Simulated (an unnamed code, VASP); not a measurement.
**Two plane-wave programs on Ga4Sb3As**

```
CELL_PARAMETERS angstrom
4.31386 0.00000 0.00000
0.00000 8.62890 0.00000
0.00000 0.00000 6.09263
ATOMIC_POSITIONS crystal
Ga 0.00000 0.76355 0.00855
Ga 0.50000 0.50000 0.50796
Ga 0.00000 0.23644 0.00855
Ga 0.50000 0.00000 0.47595
Sb 0.50000 0.75729 0.74984
Sb 0.00000 0.50000 0.24987
Sb 0.50000 0.24271 0.74984
As 0.00000 0.00000 0.24946
```

Alike in both runs: functional PBE; k mesh 10 × 6 × 6; occupations gaussian, width 0.1 eV; no spin polarisation.

The unnamed code relaxed the structure, and its values are those at the end. VASP's run is a single point on that final structure, the one shown.

```csv
,VASP,unnamed code
version,VASP 6.6.1,unnamed code
potentials or method,"VASP PAW PBE potentials, release 64 (Ga_d, Sb, As)","scalar-relativistic, plane waves, PAW"
plane-wave cutoff (eV),520,420
valence electrons in the cell,72,112
```

|  | VASP | unnamed code | unnamed code less VASP |
| --- | --- | --- | --- |
| gap on the k mesh at the Fermi level (eV) | none | none | - |
| pressure (GPa) | 0.1 | 0.0 | -0.09 |

A gap of «none» marks a metal or a gap that the smearing closes. VASP's potentials hold 72 valence electrons a cell and the unnamed code's 112, so a difference there can come from the potentials and not from the codes.

Spin-orbit coupling is off throughout.

Time and hardware:

- unnamed code: 81 s of wall time on 4 threads of an Intel Xeon Platinum 8259CL (Skylake/Cascade Lake), started by `dft run input.yaml --threads 4 --pin off --max-ram 8192MiB --backend cpu --events-out ev --progress --plain --runs-dir out`.

Each time is that of a single run on a shared host, so it is rough. The unnamed code's time covers its whole relaxation, of 2 steps. The unnamed code was a development build.
